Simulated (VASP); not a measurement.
# Si3B5 (P4/mmm) in VASP: a series of runs

Runs on Si3B5. Level: PBE. Tasks: single point.

Program: VASP 6.6.1. These are calculated values, not measurements. Logs are shortened: lines on timing, memory, paths and dates and some standing lists are left out, and cuts for length are marked.

## (1) The cell of the first run

The structure is tetragonal, space group P4/mmm (No. 123). The conventional cell has a = 5.548 Å, b = 5.548 Å, c = 3.133 Å, α = 90.00°, β = 90.00°, γ = 90.00°. Si (site symmetry mmm) has 4 B at 2.13 Å and 2 Si at 2.77 Å within 2.8 Å. Within 2.8 Å of Si (site symmetry 4/mmm) lie 8 B at 2.06 Å and 4 Si at 2.77 Å. B (site symmetry m2m) has 2 B at 1.89 Å and 4 Si at 2.06 to 2.13 Å within 2.5 Å. B (site symmetry 4/mmm) has 26 B at 3.12 to 4.42 Å and 16 Si at 3.19 to 4.22 Å within 4.5 Å.

The cell was generated, and may not be a known phase.

## (2) Single point, PBE

Input file INCAR:

```
PREC = Accurate
ENCUT = 500
EDIFF = 1E-6
ISMEAR = 0
SIGMA = 0.2
LREAL = False
LASPH = True
NELM = 120
ALGO = Normal
ISIF = 2
LWAVE = False
LCHARG = False
GGA = PE
NBANDS = 24
GGA_COMPAT = False
```

Input file KPOINTS:

```
Automatic mesh
0
Gamma
  3 3 5
```

Input file POSCAR:

```
Si3B5
1.0
    5.5476130062      0.0000000000      0.0000000000
    0.0000000000      5.5476130062      0.0000000000
    0.0000000000      0.0000000000      3.1334649203
Si B
3 5
Direct
    0.0000000000      0.5000000000      0.0000000000
    0.5000000000      0.0000000000      0.0000000000
    0.5000000000      0.5000000000      0.0000000000
    0.7409239474      0.5000000000      0.5000000000
    0.2590760526      0.5000000000      0.5000000000
    0.5000000000      0.7409239474      0.5000000000
    0.5000000000      0.2590760526      0.5000000000
    0.0000000000      0.0000000000      0.5000000000
```

Potentials or basis: VASP PAW PBE potentials, release 64 (Si, B).

On the command line:

```console
cat potpaw_PBE.64/Si/POTCAR potpaw_PBE.64/B/POTCAR > POTCAR
mpirun -np 1 vasp_std > vasp.out
```

OUTCAR:

```text
PREC = Accurate
   ENCUT = 500
   EDIFF = 1E-6
   ISMEAR = 0
   LREAL = False
   LASPH = True
   NELM = 120
   ISIF = 2
   GGA = PE

 ion  position               nearest neighbor table
   1  0.000  0.500  0.000-   4 2.13   5 2.13   4 2.13   5 2.13   3 2.77   3 2.77
   2  0.500  0.000  0.000-   6 2.13   7 2.13   6 2.13   7 2.13   3 2.77   3 2.77
   3  0.500  0.500  0.000-   4 2.06   5 2.06   6 2.06   7 2.06   4 2.06   5 2.06   6 2.06   7 2.06
                             1 2.77   2 2.77   2 2.77   1 2.77
   4  0.741  0.500  0.500-   6 1.89   7 1.89   3 2.06   3 2.06   1 2.13   1 2.13
   5  0.259  0.500  0.500-   6 1.89   7 1.89   3 2.06   3 2.06   1 2.13   1 2.13
   6  0.500  0.741  0.500-   4 1.89   5 1.89   3 2.06   3 2.06   2 2.13   2 2.13
   7  0.500  0.259  0.500-   4 1.89   5 1.89   3 2.06   3 2.06   2 2.13   2 2.13
   8  0.000  0.000  0.500-

  LATTYP: Found a simple tetragonal cell.
 ALAT       =     5.5476130062
 C/A-ratio  =     0.5648312016

  Lattice vectors:

 A1 = (   5.5476130062,   0.0000000000,   0.0000000000)
 A2 = (   0.0000000000,   5.5476130062,   0.0000000000)
 A3 = (   0.0000000000,   0.0000000000,   3.1334649203)

Analysis of symmetry for initial positions (statically):
=====================================================================
 Subroutine PRICEL returns:
 Original cell was already a primitive cell.

 Routine SETGRP: Setting up the symmetry group for a
 simple tetragonal supercell.

 Subroutine GETGRP returns: Found 16 space group operations
 (whereof 16 operations were pure point group operations)
 out of a pool of 16 trial point group operations.

The static configuration has the point symmetry D_4h.

Analysis of symmetry for dynamics (positions and initial velocities):
=====================================================================
 Subroutine PRICEL returns:
 Original cell was already a primitive cell.

 Routine SETGRP: Setting up the symmetry group for a
 simple tetragonal supercell.

 Subroutine GETGRP returns: Found 16 space group operations
 (whereof 16 operations were pure point group operations)
 out of a pool of 16 trial point group operations.

The dynamic configuration has the point symmetry D_4h.

 Subroutine INISYM returns: Found 16 space group operations
 (whereof 16 operations are pure point group operations),
 and found     1 'primitive' translations

----------------------------------------------------------------------------------------

                                     Primitive cell

  volume of cell :      96.4355

  direct lattice vectors                    reciprocal lattice vectors
     5.547613006  0.000000000  0.000000000     0.180257707  0.000000000  0.000000000
     0.000000000  5.547613006  0.000000000     0.000000000  0.180257707  0.000000000
     0.000000000  0.000000000  3.133464920     0.000000000  0.000000000  0.319135534

  length of vectors
     5.547613006  5.547613006  3.133464920     0.180257707  0.180257707  0.319135534

  position of ions in fractional coordinates (direct lattice)
     0.000000000  0.500000000  0.000000000
     0.500000000  0.000000000  0.000000000
     0.500000000  0.500000000  0.000000000
     0.740923947  0.500000000  0.500000000
     0.259076053  0.500000000  0.500000000
     0.500000000  0.740923947  0.500000000
     0.500000000  0.259076053  0.500000000
     0.000000000  0.000000000  0.500000000

  ion indices of the primitive-cell ions
   primitive index   ion index
                 1           1
                 2           2
                 3           3
                 4           4
                 5           5
                 6           6
                 7           7
                 8           8

----------------------------------------------------------------------------------------

 KPOINTS: Automatic mesh

Automatic generation of k-mesh.
 Grid dimensions read from file:
 generate k-points for:    3    3    5

 Generating k-lattice:

  Cartesian coordinates                     Fractional coordinates (reciprocal lattice)
     0.060085902  0.000000000  0.000000000     0.333333333  0.000000000  0.000000000
     0.000000000  0.060085902  0.000000000     0.000000000  0.333333333  0.000000000
     0.000000000  0.000000000  0.063827107     0.000000000  0.000000000  0.200000000

  Length of vectors
     0.060085902  0.060085902  0.063827107

  Shift w.r.t. Gamma in fractional coordinates (k-lattice)
     0.000000000  0.000000000  0.000000000

 Subroutine IBZKPT returns following result:
 ===========================================

 Found      9 irreducible k-points:

 Following reciprocal coordinates:
            Coordinates               Weight
  0.000000  0.000000  0.000000      1.000000
  0.333333  0.000000  0.000000      4.000000
  0.333333  0.333333  0.000000      4.000000
  0.000000  0.000000  0.200000      2.000000
  0.333333  0.000000  0.200000      8.000000
  0.333333  0.333333  0.200000      8.000000
  0.000000  0.000000  0.400000      2.000000
  0.333333  0.000000  0.400000      8.000000
  0.333333  0.333333  0.400000      8.000000
   k-points           NKPTS =      9   k-points in BZ     NKDIM =      9   number of bands    NBANDS=     24
   number of dos      NEDOS =    301   number of ions     NIONS =      8
   total plane-waves  NPLWV =  38400
   dimension x,y,z NGX =    40 NGY =   40 NGZ =   24
   dimension x,y,z NGXF=    80 NGYF=   80 NGZF=   48
   ions per type =               3   5
   NGX,Y,Z   is equivalent  to a cutoff of  11.99, 11.99, 12.73 a.u.
   NGXF,Y,Z  is equivalent  to a cutoff of  23.97, 23.97, 25.47 a.u.
 SYSTEM =  unknown system
   PREC   = accura    normal or accurate (medium, high low for compatibility)
   ISTART =      0    job   : 0-new  1-cont  2-samecut
   ICHARG =      2    charge: 1-file 2-atom 10-const
   ISPIN  =      1    spin polarized calculation?
   LNONCOLLINEAR =      F non collinear calculations
   LSORBIT =      F    spin-orbit coupling
   LASPH  =      T    aspherical Exc in radial PAW
   ENCUT  =  500.0 eV  36.75 Ry    6.06 a.u.  10.11 10.11  5.71*2*pi/ulx,y,z
   NELM   =    120;   NELMIN=  2; NELMDL= -5     # of ELM steps
   EDIFF  = 0.1E-05   stopping-criterion for ELM
   LREAL  =      F    real-space projection
   EDIFFG = 0.1E-04   stopping-criterion for IOM
   NSW    =      0    number of steps for IOM
   IBRION =     -1    ionic relax: 0-MD 1-quasi-New 2-CG
   NFREE  =      0    steps in history (QN), initial steepest desc. (CG)
   ISIF   =      2    stress and relaxation
   ISYM   =      2    0-nonsym 1-usesym 2-fastsym
   POTIM  = 0.5000    time-step for ionic-motion
   TEBEG  =    0.0;   TEEND  =   0.0 temperature during run
   PSTRESS=    0.0 pullay stress
   NELECT =      27.0000    total number of electrons
   NUPDOWN=      -1.0000    fix difference up-down
   EMIN   =  10.00;   EMAX   =-10.00  energy-range for DOS
   EFERMI =   0.00;   METHOD = LEGACY
   ISMEAR =     0;   SIGMA  =   0.20  broadening in eV -4-tet -1-fermi 0-gaus
   EFERMI_NEDOS =   21; number of points for ismear=-14 and -15
   IALGO  =     38    algorithm
   IMIX   =      4    mixing-type and parameters
     AMIX     =   0.40;   BMIX     =  1.00
     AMIX_MAG =   1.60;   BMIX_MAG =  1.00
  volume/ion in A,a.u.               =      12.05        81.35
  Fermi-wavevector in a.u.,A,eV,Ry     =   1.070986  2.023870 15.606026  1.147011
  Thomas-Fermi vector in A             =   2.206712
   LORBIT       =      0    0 simple, 1 ext, 2 COOP (PROOUT), +10 PAW based schemes
   GGA     = PE    functional components
   LHFCALC =     F    Hartree Fock is set to
   AEXX    =    0.0000 exact exchange contribution
   IVDW    =     0    specifies the selected vdW correction
   LEPSILON=     F    determine dielectric tensor
   LRPA    =     F    only Hartree local field effects (RPA)
 non-spin polarized calculation
 Gauss-broadening in eV      SIGMA  =   0.20
  energy-cutoff  :      500.00
  volume of cell :       96.44
 maximum number of plane-waves:      2463
   NGX = 21   NGY = 21   NGZ = 11

 number of electron      26.9999997 magnetization

 Free energy of the ion-electron system (eV)
  ---------------------------------------------------
  ext. energy  EPLUGINS =         0.00000000
  ---------------------------------------------------
  free energy    TOTEN  =       -40.21504581 eV

  energy without entropy =      -40.16455647  energy(sigma->0) =      -40.18980114

 E-fermi :   5.9923     XC(G=0): -10.4832

 val. band max:        5.9686384496   @ k =   0.3333   0.0000   0.2000
 cond. band min:       6.0675216223   @ k =   0.3333   0.0000   0.2000
 fundamental gap:      0.0988831727
 Fermi energy:         5.9922821302

 k-point     1 :       0.0000    0.0000    0.0000
  band No.  band energies     occupation
      1      -9.2266      2.00000
      2      -3.9565      2.00000
      3      -3.6845      2.00000
      4      -3.3370      2.00000
      5      -3.3370      2.00000
      6       1.1988      2.00000
[... 16 lines left out ...]
     23      11.4631      0.00000
     24      11.5301      0.00000

 k-point     2 :       0.3333    0.0000    0.0000
  band No.  band energies     occupation
      1      -9.0903      2.00000
      2      -5.4116      2.00000
      3      -3.7297      2.00000
      4      -3.2515      2.00000
      5      -0.6315      2.00000
      6       0.3758      2.00000
[... 16 lines left out ...]
     23      11.8587      0.00000
     24      11.9201      0.00000

 k-point     3 :       0.3333    0.3333    0.0000
  band No.  band energies     occupation
      1      -8.9517      2.00000
      2      -5.3391      2.00000
      3      -5.2990      2.00000
      4      -0.8577      2.00000
      5      -0.6232      2.00000
      6      -0.4787      2.00000
[... 16 lines left out ...]
     23      12.1263      0.00000
     24      12.4687      0.00000
[... 109 lines left out ...]
 k-point     8 :       0.3333    0.0000    0.4000
  band No.  band energies     occupation
      1      -7.1343      2.00000
      2      -4.3300      2.00000
      3      -3.2879      2.00000
      4      -1.4537      2.00000
      5      -1.3601      2.00000
      6      -0.7249      2.00000
[... 16 lines left out ...]
     23      12.7099      0.00000
     24      13.3238      0.00000

 k-point     9 :       0.3333    0.3333    0.4000
  band No.  band energies     occupation
      1      -7.0258      2.00000
      2      -4.1343      2.00000
      3      -3.2541      2.00000
      4      -3.0928      2.00000
      5      -0.7074      2.00000
      6      -0.6656      2.00000
[... 16 lines left out ...]
     23      11.7592      0.00000
     24      13.2769      0.00000

------------------------ aborting loop because EDIFF is reached ----------------------------------------

  FORCE on cell =-STRESS in cart. coord.  units (eV):
  Direction    XX          YY          ZZ          XY          YZ          ZX
  --------------------------------------------------------------------------------------
  -------------------------------------------------------------------------------------
  Total        0.2363379      0.2363379     -0.2399895      0.0000000      0.0000000      0.0000000
  in kB        3.9265105      3.9265105     -3.9871791      0.0000000      0.0000000      0.0000000
  external PRESSURE =       1.2886140 kB  Pullay stress =       0.0000000 kB

 VOLUME and BASIS-vectors are now :
 -----------------------------------------------------------------------------
  energy-cutoff  :      500.00
  volume of cell :       96.44
      direct lattice vectors                 reciprocal lattice vectors
     5.547613006  0.000000000  0.000000000     0.180257707  0.000000000  0.000000000
     0.000000000  5.547613006  0.000000000     0.000000000  0.180257707  0.000000000
     0.000000000  0.000000000  3.133464920     0.000000000  0.000000000  0.319135534

 POSITION                                       TOTAL-FORCE (eV/Angst)
 -----------------------------------------------------------------------------------
      0.00000      2.77381      0.00000         0.000000      0.000000      0.000000
      2.77381      0.00000      0.00000         0.000000      0.000000      0.000000
      2.77381      2.77381      0.00000         0.000000      0.000000      0.000000
      4.11036      2.77381      1.56673         0.065423     -0.000000     -0.000000
      1.43725      2.77381      1.56673        -0.065423      0.000000      0.000000
      2.77381      4.11036      1.56673         0.000000      0.065423     -0.000000
      2.77381      1.43725      1.56673         0.000000     -0.065423     -0.000000
      0.00000      0.00000      1.56673         0.000000      0.000000      0.000000
 -----------------------------------------------------------------------------------
    total drift:                                0.000000      0.000000      0.000000

  FREE ENERGIE OF THE ION-ELECTRON SYSTEM (eV)
  ---------------------------------------------------
  free  energy   TOTEN  =       -40.2150458146 eV

  energy  without entropy=      -40.1645564666  energy(sigma->0) =      -40.18980114
```

Run time: 12 s. Hardware: 1 thread of Intel Xeon (Emerald Rapids), shared host; peak memory 0.19 GiB.

Results:

| Quantity | Value |
| --- | --- |
| Free energy | -40.2150 eV |
| Pressure | 0.1 GPa |
| Largest force | 0.065 eV/Å |
| Band gap on the k mesh | zero (an odd number of electrons rules out a gap without spin polarisation) |

Forces in eV/Å, atoms in the order of the input:
```
Si   0.000  0.000  0.000
Si   0.000  0.000  0.000
Si   0.000  0.000  0.000
B    0.065  0.000  0.000
B   -0.065  0.000  0.000
B    0.000  0.065  0.000
B    0.000 -0.065  0.000
B    0.000  0.000  0.000
```

Caveat: the k points lie up to 0.40 Å⁻¹ apart, too coarse for converged energies and pressures of a metal; an odd number of electrons without spin polarisation forces a metal; a magnetic or distorted state may lie lower.

[end of part 1 of 2]

The gap in the log of VASP goes by the Fermi energy; the results here count the filled bands.